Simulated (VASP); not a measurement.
# CoSn2 (I4mm) in VASP: single point with PBE

Aim: the single point of CoSn2 with PBE.

Everything below comes from runs of VASP 6.6.1. Logs are shortened: lines on timing, memory, paths and dates and some standing lists are left out, and cuts for length are marked.

### 1 The cell of the first run

The structure is tetragonal, space group I4mm (No. 107). Conventional cell: a = 5.371 Å, b = 5.371 Å, c = 10.770 Å, α = 90.00°, β = 90.00°, γ = 90.00°. Co (site symmetry 4mm) has 8 Sn at 3.03 to 3.56 Å and 5 Co at 3.91 to 4.07 Å within 4.1 Å. Within 2.8 Å of Co (site symmetry 4mm) lie 4 Sn at 2.10 Å. Sn (site symmetry m) has 1 Co at 2.10 Å and 2 Sn at 2.28 Å within 2.8 Å.

The cell was built from a structure type or drawn by symmetry, and may not be a known phase.

### 2 Single point, PBE, collinear spin, antiferromagnetic start

Contents of INCAR:

```
  PREC = Accurate
  ENCUT = 520
  EDIFF = 1E-6
  ISMEAR = 0
  SIGMA = 0.1
  LREAL = False
  LASPH = True
  NELM = 150
  ALGO = Normal
  ISIF = 2
  LWAVE = False
  LCHARG = False
  ISPIN = 2
  MAGMOM = -3 3 0 0 0 0
  LORBIT = 11
  LMAXMIX = 4
  GGA = PE
  NBANDS = 50
```

Contents of KPOINTS:

```
regular mesh
0
Gamma
  4 4 4
```

Contents of POSCAR:

```
CoSn2
1.0
   -2.6856505400      2.6856505400      5.3852363800
    2.6856505400     -2.6856505400      5.3852363800
    2.6856505400      2.6856505400     -5.3852363800
Co Sn
2 4
Direct
    0.3423460600      0.3423460600      0.0000000000
    0.9790687900      0.9790687900      0.0000000000
    0.8915908700      0.8915908700      0.5756834600
    0.3159074100      0.3159074100      0.4243165400
    0.8915908700      0.3159074100      0.0000000000
    0.3159074100      0.8915908700      0.0000000000
```

Potentials or basis: VASP PAW PBE potentials, release 64 (Co, Sn_d).

On the command line:

```console
$ cat potpaw_PBE.64/Co/POTCAR potpaw_PBE.64/Sn_d/POTCAR > POTCAR
$ mpirun -np 1 vasp_std > vasp.out
```

OUTCAR:

```text
PREC = Accurate
   ENCUT = 520
   EDIFF = 1E-6
   ISMEAR = 0
   LREAL = False
   LASPH = True
   NELM = 150
   ISIF = 2
   ISPIN = 2
   LORBIT = 11
   GGA = PE

 ion  position               nearest neighbor table
   1  0.342  0.342  0.000-   4 3.03   3 3.03   5 3.03   6 3.03
   2  0.979  0.979  0.000-   3 2.10   4 2.10   5 2.10   6 2.10
   3  0.892  0.892  0.576-   2 2.10   5 2.28   6 2.28   1 3.03   5 3.09   6 3.09   4 3.22
   4  0.316  0.316  0.424-   2 2.10   5 2.28   6 2.28   1 3.03   5 3.09   6 3.09   3 3.22
   5  0.892  0.316  0.000-   2 2.10   3 2.28   4 2.28   1 3.03   3 3.09   4 3.09   6 3.22
   6  0.316  0.892  0.000-   2 2.10   3 2.28   4 2.28   1 3.03   3 3.09   4 3.09   5 3.22

  LATTYP: Found a body centered tetragonal cell.
 ALAT       =     5.3713010800
 C/A-ratio  =     2.0051887987

  Lattice vectors:

 A1 = (  -2.6856505400,   2.6856505400,   5.3852363800)
 A2 = (   2.6856505400,  -2.6856505400,   5.3852363800)
 A3 = (   2.6856505400,   2.6856505400,  -5.3852363800)

Analysis of symmetry for initial positions (statically):
=====================================================================
 Subroutine PRICEL returns:
 Original cell was already a primitive cell.

 Routine SETGRP: Setting up the symmetry group for a
 body centered tetragonal supercell.

 Subroutine GETGRP returns: Found  8 space group operations
 (whereof  8 operations were pure point group operations)
 out of a pool of 16 trial point group operations.

The static configuration has the point symmetry C_4v.

Analysis of symmetry for dynamics (positions and initial velocities):
=====================================================================
 Subroutine PRICEL returns:
 Original cell was already a primitive cell.

 Routine SETGRP: Setting up the symmetry group for a
 body centered tetragonal supercell.

 Subroutine GETGRP returns: Found  8 space group operations
 (whereof  8 operations were pure point group operations)
 out of a pool of 16 trial point group operations.

The dynamic configuration has the point symmetry C_4v.

Analysis of structural, dynamic, and magnetic symmetry:
=====================================================================
 Subroutine PRICEL returns:
 Original cell was already a primitive cell.

 Routine SETGRP: Setting up the symmetry group for a
 body centered tetragonal supercell.

 Subroutine GETGRP returns: Found  8 space group operations
 (whereof  8 operations were pure point group operations)
 out of a pool of 16 trial point group operations.

The overall configuration has the point symmetry C_4v.

 Subroutine INISYM returns: Found  8 space group operations
 (whereof  8 operations are pure point group operations),
 and found     1 'primitive' translations

----------------------------------------------------------------------------------------

                                     Primitive cell

  volume of cell :     155.3688

  direct lattice vectors                    reciprocal lattice vectors
    -2.685650540  2.685650540  5.385236380     0.000000000  0.186174632  0.092846435
     2.685650540 -2.685650540  5.385236380     0.186174632  0.000000000  0.092846435
     2.685650540  2.685650540 -5.385236380     0.186174632  0.186174632  0.000000000

  length of vectors
     6.589856487  6.589856487  6.589856487     0.208041952  0.208041952  0.263290689

  position of ions in fractional coordinates (direct lattice)
     0.342346060  0.342346060  0.000000000
     0.979068790  0.979068790  0.000000000
     0.891590870  0.891590870  0.575683460
     0.315907410  0.315907410  0.424316540
     0.891590870  0.315907410  0.000000000
     0.315907410  0.891590870  0.000000000

  ion indices of the primitive-cell ions
   primitive index   ion index
                 1           1
                 2           2
                 3           3
                 4           4
                 5           5
                 6           6

----------------------------------------------------------------------------------------

 KPOINTS: regular mesh

Automatic generation of k-mesh.
 Grid dimensions read from file:
 generate k-points for:    4    4    4

 Generating k-lattice:

  Cartesian coordinates                     Fractional coordinates (reciprocal lattice)
     0.000000000  0.046543658  0.023211609     0.250000000  0.000000000  0.000000000
     0.046543658  0.000000000  0.023211609     0.000000000  0.250000000  0.000000000
     0.046543658  0.046543658  0.000000000     0.000000000  0.000000000  0.250000000

  Length of vectors
     0.052010488  0.052010488  0.065822672

  Shift w.r.t. Gamma in fractional coordinates (k-lattice)
     0.000000000  0.000000000  0.000000000

 Subroutine IBZKPT returns following result:
 ===========================================

 Found     13 irreducible k-points:

 Following reciprocal coordinates:
            Coordinates               Weight
  0.000000  0.000000  0.000000      1.000000
  0.250000 -0.000000  0.000000      8.000000
  0.500000 -0.000000  0.000000      4.000000
  0.250000  0.250000  0.000000      8.000000
  0.500000  0.250000  0.000000     16.000000
 -0.250000  0.250000  0.000000      4.000000
  0.500000  0.500000  0.000000      2.000000
  0.250000  0.250000  0.250000      2.000000
 -0.250000  0.250000  0.250000      4.000000
  0.500000  0.500000  0.250000      4.000000
 -0.250000  0.500000  0.250000      8.000000
 -0.250000 -0.250000  0.250000      2.000000
  0.500000  0.500000  0.500000      1.000000
   k-points           NKPTS =     13   k-points in BZ     NKDIM =     13   number of bands    NBANDS=     50
   number of dos      NEDOS =    301   number of ions     NIONS =      6
   total plane-waves  NPLWV = 125000
   dimension x,y,z NGX =    50 NGY =   50 NGZ =   50
   dimension x,y,z NGXF=   100 NGYF=  100 NGZF=  100
   ions per type =               2   4
   NGX,Y,Z   is equivalent  to a cutoff of  12.61, 12.61, 12.61 a.u.
   NGXF,Y,Z  is equivalent  to a cutoff of  25.23, 25.23, 25.23 a.u.
 SYSTEM =  unknown system
   PREC   = accura    normal or accurate (medium, high low for compatibility)
   ISTART =      0    job   : 0-new  1-cont  2-samecut
   ICHARG =      2    charge: 1-file 2-atom 10-const
   ISPIN  =      2    spin polarized calculation?
   LNONCOLLINEAR =      F non collinear calculations
   LSORBIT =      F    spin-orbit coupling
   LASPH  =      T    aspherical Exc in radial PAW
   ENCUT  =  520.0 eV  38.22 Ry    6.18 a.u.  12.25 12.25 12.25*2*pi/ulx,y,z
   NELM   =    150;   NELMIN=  2; NELMDL= -5     # of ELM steps
   EDIFF  = 0.1E-05   stopping-criterion for ELM
   LREAL  =      F    real-space projection
   EDIFFG = 0.1E-04   stopping-criterion for IOM
   NSW    =      0    number of steps for IOM
   IBRION =     -1    ionic relax: 0-MD 1-quasi-New 2-CG
   NFREE  =      0    steps in history (QN), initial steepest desc. (CG)
   ISIF   =      2    stress and relaxation
   ISYM   =      2    0-nonsym 1-usesym 2-fastsym
   POTIM  = 0.5000    time-step for ionic-motion
   TEBEG  =    0.0;   TEEND  =   0.0 temperature during run
   PSTRESS=    0.0 pullay stress
   NELECT =      74.0000    total number of electrons
   NUPDOWN=      -1.0000    fix difference up-down
   EMIN   =  10.00;   EMAX   =-10.00  energy-range for DOS
   EFERMI =   0.00;   METHOD = LEGACY
   ISMEAR =     0;   SIGMA  =   0.10  broadening in eV -4-tet -1-fermi 0-gaus
   EFERMI_NEDOS =   21; number of points for ismear=-14 and -15
   IALGO  =     38    algorithm
   IMIX   =      4    mixing-type and parameters
     AMIX     =   0.40;   BMIX     =  1.00
     AMIX_MAG =   1.60;   BMIX_MAG =  1.00
  volume/ion in A,a.u.               =      25.89       174.75
  Fermi-wavevector in a.u.,A,eV,Ry     =   1.278490  2.415997 22.239237  1.634538
  Thomas-Fermi vector in A             =   2.411030
   LORBIT       =     11    0 simple, 1 ext, 2 COOP (PROOUT), +10 PAW based schemes
   GGA     = PE    functional components
   LHFCALC =     F    Hartree Fock is set to
   AEXX    =    0.0000 exact exchange contribution
   IVDW    =     0    specifies the selected vdW correction
   LEPSILON=     F    determine dielectric tensor
   LRPA    =     F    only Hartree local field effects (RPA)
 spin polarized calculation
 Gauss-broadening in eV      SIGMA  =   0.10
  energy-cutoff  :      520.00
  volume of cell :      155.37
 maximum number of plane-waves:      4210
 NGX is ok and might be reduce to    50
   NGX = 25   NGY = 25   NGZ = 25

 number of electron      74.0000000 magnetization      -2.1135661

 Free energy of the ion-electron system (eV)
  ---------------------------------------------------
  ext. energy  EPLUGINS =         0.00000000
  ---------------------------------------------------
  free energy    TOTEN  =       -10.83815343 eV

  energy without entropy =      -10.80320595  energy(sigma->0) =      -10.82067969

 E-fermi :   6.2234     XC(G=0):  -9.4736

 val. band max:        6.2195747840   @ k =   0.5000   0.2500   0.0000
 cond. band min:       6.2275895376   @ k =   0.5000   0.5000   0.0000
 fundamental gap:      0.0080147536
 Fermi energy:         6.2234459269

 spin component 1

 k-point     1 :       0.0000    0.0000    0.0000
  band No.  band energies     occupation
      1     -17.3040      1.00000
      2     -16.8279      1.00000
      3     -16.6950      1.00000
      4     -16.6950      1.00000
      5     -16.3377      1.00000
      6     -16.2361      1.00000
[... 41 lines left out ...]
     48      13.8877      0.00000
     49      14.2704      0.00000

 k-point     2 :       0.2500   -0.0000    0.0000
  band No.  band energies     occupation
      1     -17.2666      1.00000
      2     -16.8021      1.00000
      3     -16.7032      1.00000
      4     -16.6294      1.00000
      5     -16.3051      1.00000
      6     -16.2247      1.00000
[... 564 lines left out ...]
 k-point    13 :       0.5000    0.5000    0.5000
  band No.  band energies     occupation
      1     -17.3040      1.00000
      2     -16.8277      1.00000
      3     -16.6951      1.00000
      4     -16.6951      1.00000
      5     -16.3372      1.00000
      6     -16.2353      1.00000
[... 41 lines left out ...]
     48      11.9053      0.00000
     49      12.2115      0.00000
 Fermi energy:         6.2234459269

 spin component 2

 k-point     1 :       0.0000    0.0000    0.0000
  band No.  band energies     occupation
      1     -17.3112      1.00000
      2     -16.8327      1.00000
      3     -16.7000      1.00000
      4     -16.7000      1.00000
      5     -16.3408      1.00000
      6     -16.2321      1.00000
[... 41 lines left out ...]
     48      13.6357      0.00000
     49      14.1039      0.00000

 k-point     2 :       0.2500   -0.0000    0.0000
  band No.  band energies     occupation
      1     -17.2737      1.00000
      2     -16.8067      1.00000
      3     -16.7083      1.00000
      4     -16.6342      1.00000
      5     -16.3082      1.00000
      6     -16.2206      1.00000
[... 564 lines left out ...]
 k-point    13 :       0.5000    0.5000    0.5000
  band No.  band energies     occupation
      1     -17.3111      1.00000
      2     -16.8326      1.00000
      3     -16.7000      1.00000
      4     -16.7000      1.00000
      5     -16.3404      1.00000
      6     -16.2313      1.00000
[... 41 lines left out ...]
     48      11.9093      0.00000
     49      12.1145      0.00000
 [bands above 49 left out]

------------------------ aborting loop because EDIFF is reached ----------------------------------------

  FORCE on cell =-STRESS in cart. coord.  units (eV):
  Direction    XX          YY          ZZ          XY          YZ          ZX
  --------------------------------------------------------------------------------------
  -------------------------------------------------------------------------------------
  Total       57.9015787     57.9015787     13.3643123      0.0000000     -0.0000000      0.0000000
  in kB      597.0864597    597.0864597    137.8140298      0.0000000     -0.0000000      0.0000000
  external PRESSURE =     443.9956498 kB  Pullay stress =       0.0000000 kB

 VOLUME and BASIS-vectors are now :
 -----------------------------------------------------------------------------
  energy-cutoff  :      520.00
  volume of cell :      155.37
      direct lattice vectors                 reciprocal lattice vectors
    -2.685650540  2.685650540  5.385236380     0.000000000  0.186174632  0.092846435
     2.685650540 -2.685650540  5.385236380     0.186174632  0.000000000  0.092846435
     2.685650540  2.685650540 -5.385236380     0.186174632  0.186174632  0.000000000

 POSITION                                       TOTAL-FORCE (eV/Angst)
 -----------------------------------------------------------------------------------
      0.00000      0.00000      3.68723         0.000000      0.000000     -0.469893
      0.00000      0.00000     10.54503        -0.000000      0.000000    -16.716682
      1.54608      1.54608      6.50266       -12.744964    -12.744964      4.296644
      1.13957      1.13957      1.11743        12.744964     12.744964      4.296644
     -1.54608      1.54608      6.50266        12.744964    -12.744964      4.296644
      1.54608     -1.54608      6.50266       -12.744964     12.744964      4.296644
 -----------------------------------------------------------------------------------
    total drift:                                0.000001      0.000001      0.000068

  FREE ENERGIE OF THE ION-ELECTRON SYSTEM (eV)
  ---------------------------------------------------
  free  energy   TOTEN  =       -10.8381534332 eV

  energy  without entropy=      -10.8032059458  energy(sigma->0) =      -10.82067969

 total charge

# of ion       s       p       d       tot
------------------------------------------
    1        0.302   0.126   7.252   7.680
    2        0.572   0.564   8.106   9.242
    3        1.253   1.578  10.170  13.001
    4        1.253   1.578  10.170  13.001
    5        1.253   1.578  10.170  13.001
    6        1.253   1.578  10.170  13.001
--------------------------------------------------
tot          5.887   7.001  56.037  68.925

 magnetization (x)

# of ion       s       p       d       tot
------------------------------------------
    1       -0.034  -0.009  -1.877  -1.920
    2       -0.002   0.008  -0.194  -0.188
    3       -0.007   0.008  -0.000   0.001
    4       -0.007   0.008  -0.000   0.001
    5       -0.007   0.008  -0.000   0.001
    6       -0.007   0.008  -0.000   0.001
--------------------------------------------------
tot         -0.064   0.033  -2.072  -2.103
```

Wall time 6 min (1 thread of Intel Xeon Platinum 8559C (Emerald Rapids), shared host); peak memory 0.49 GiB.

What came out:

| Property | Result |
| --- | --- |
| Free energy | -10.8382 eV |
| Pressure | 44.4 GPa |
| Largest force | 18.529 eV/Å |
| Net moment | -2.11 μB per cell |
| Site moments | Co -1.92, -0.19; Sn +0.00 μB |
| Valence electrons inside the program's atomic spheres | Co 7.68, 9.24; Sn 13.00 |

Forces in eV/Å, atoms in the order of the input:
```
Co    0.000   0.000  -0.470
Co    0.000   0.000 -16.717
Sn  -12.745 -12.745   4.297
Sn   12.745  12.745   4.297
Sn   12.745 -12.745   4.297
Sn  -12.745  12.745   4.297
```

Levels at points of the mesh, in eV from the Fermi level:
Spin up:
```tsv
k point	band 34	band 35	band 36	band 37	band 38	band 39
(0.00, 0.00, 0.00)	-0.67	-0.57	-0.40	0.03	0.22	0.22
(0.50, 0.00, 0.00)	-0.56	-0.39	-0.32	-0.06	0.31	1.30
(0.50, 0.50, 0.00)	-0.49	0.00	0.07	0.75	1.03	1.46
(0.50, 0.50, 0.50)	-0.55	-0.49	0.06	0.57	0.57	1.09
```
Spin down:
```csv
k point,band 35,band 36,band 37,band 38,band 39,band 40,band 41,band 42
"(0.00, 0.00, 0.00)",-1.30,-1.11,-0.78,-0.47,-0.47,0.18,0.18,1.01
"(0.50, 0.00, 0.00)",-1.32,-1.19,-1.05,-0.79,1.01,1.19,1.97,2.59
"(0.50, 0.50, 0.00)",-1.56,-1.49,0.28,0.46,1.36,1.77,2.54,2.70
"(0.50, 0.50, 0.50)",-1.38,-1.10,0.27,0.27,0.97,1.19,1.19,2.45
```

Caveat: the cell stands under pressure; spin-orbit coupling is left out, which moves the levels of the heavy elements; forces of over 1 eV/Å act on the atoms, so gaps and moduli don't describe the material at rest.
